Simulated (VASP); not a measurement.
The system is Sm3H.

```
Sm H
1.0
     5.82170    0.00000    0.00000
     0.00000    5.82170    0.00000
     0.00000    0.00000    5.82170
Sm H
6 2
Direct
  0.25000 0.00000 0.50000
  0.75000 0.00000 0.50000
  0.00000 0.50000 0.25000
  0.00000 0.50000 0.75000
  0.50000 0.75000 0.00000
  0.50000 0.25000 0.00000
  0.00000 0.00000 0.00000
  0.50000 0.50000 0.50000
```

The cell was generated, and may not be a known phase.

```yaml
Program: VASP 6.6.1
Task: relaxation of cell and atoms
Functional: PBE
Potentials_or_basis: VASP PAW PBE potentials, release 64 (Sm_3, H), 4f in core
Cutoff: 500 eV
k_mesh: 4 × 4 × 4
Occupations: gaussian, width 0.1 eV
Spin: no spin polarisation
```

At the start: pressure 5.2 GPa; volume 24.66 Å³/atom.

Problem. Where does the relaxation end?

Solution. Over 3 steps the energy falls by 54.0 meV/atom and the volume is 28.40 Å³/atom (+15.2 %); space group Pm-3n (No. 223, to 0.1 Å) before and after.

The path:
| step | energy change (eV) | largest force (eV/Å) | pressure (GPa) | volume (Å³) |
| --- | --- | --- | --- | --- |
| 1 | 0.0000 | 0.0000 | 5.17 | 197.31 |
| 2 | -0.4180 | 0.0000 | 0.82 | 220.90 |
| 3 | -0.4324 | 0.0000 | -0.07 | 227.22 |

Final structure:
```
Sm H
1.0
     6.10211    0.00000    0.00000
     0.00000    6.10211    0.00000
     0.00000    0.00000    6.10211
Sm H
6 2
Direct
  0.25000 0.00000 0.50000
  0.75000 0.00000 0.50000
  0.00000 0.50000 0.25000
  0.00000 0.50000 0.75000
  0.50000 0.75000 0.00000
  0.50000 0.25000 0.00000
  0.00000 0.00000 0.00000
  0.50000 0.50000 0.50000
```

Caveat: the volume moved by over 15 % at a fixed basis, so the end points are rough.

The PBE cell relaxation behind this (8 atoms in its input) took 2.4 min of wall time on one MPI rank of Intel Xeon 6975P-C (Granite Rapids). Launch command: `mpirun -np 1 vasp_std > vasp.out`. The host was shared, so the time is rough.
